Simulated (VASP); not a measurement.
Here is a VASP 6.6.1 calculation.

The input POSCAR:

```
Pt
1.0
   -1.5518799051      1.5518799051      1.5518799051
    1.5518799051     -1.5518799051      1.5518799051
    1.5518799051      1.5518799051     -1.5518799051
Pt
1
Direct
    0.0000000000      0.0000000000      0.0000000000
```

File INCAR.step1:

```
ALGO = Normal
EDIFF = 1E-5
ENCUT = 430
GGA = PE
GGA_COMPAT = False
ISIF = 2
ISMEAR = -1
LASPH = True
LREAL = False
LWAVE = True
NBANDS = 15
NELM = 120
PREC = Accurate
SIGMA = 0.05
```

File INCAR.step2:

```
ALGO = Normal
EDIFF = 1E-6
ENCUT = 430
GGA = PE
GGA_COMPAT = False
HFSCREEN = 0.2079
ISIF = 2
ISMEAR = -1
ISTART = 1
LASPH = True
LCHARG = True
LELF = True
LHFCALC = True
LREAL = False
LVHAR = True
LWAVE = False
NBANDS = 15
NELM = 120
PREC = Accurate
PRECFOCK = Normal
SIGMA = 0.05
```

KPOINTS

```
k-points
0
Gamma
  8 8 8
```

Potentials or basis: VASP PAW PBE potentials, release 64 (Pt_sv_GW).

Launch:

```bash
$ cat potpaw_PBE.64/Pt_sv_GW/POTCAR > POTCAR
$ cp INCAR.step1 INCAR
$ mpirun -np 1 vasp_std > vasp.out
$ cp INCAR.step2 INCAR
$ mpirun -np 1 vasp_std > vasp.out
```

**Question.** What does it give for the pressure?

**Answer.** 6.4 GPa.

**Question.** What does it give for the band gap on the k mesh?

**Answer.** Zero (bands 9 and 10 overlap by 3.12 eV).

Caveat: the cell stands under pressure; the PAW data sets were made with another functional, which shifts forces and pressure a little; spin-orbit coupling is left out, which moves the levels of the heavy elements.

Cost: the HSE06 single point behind this needed 20 min on one MPI rank of Intel Xeon Platinum 8488C (Sapphire Rapids). The host was shared with other jobs.
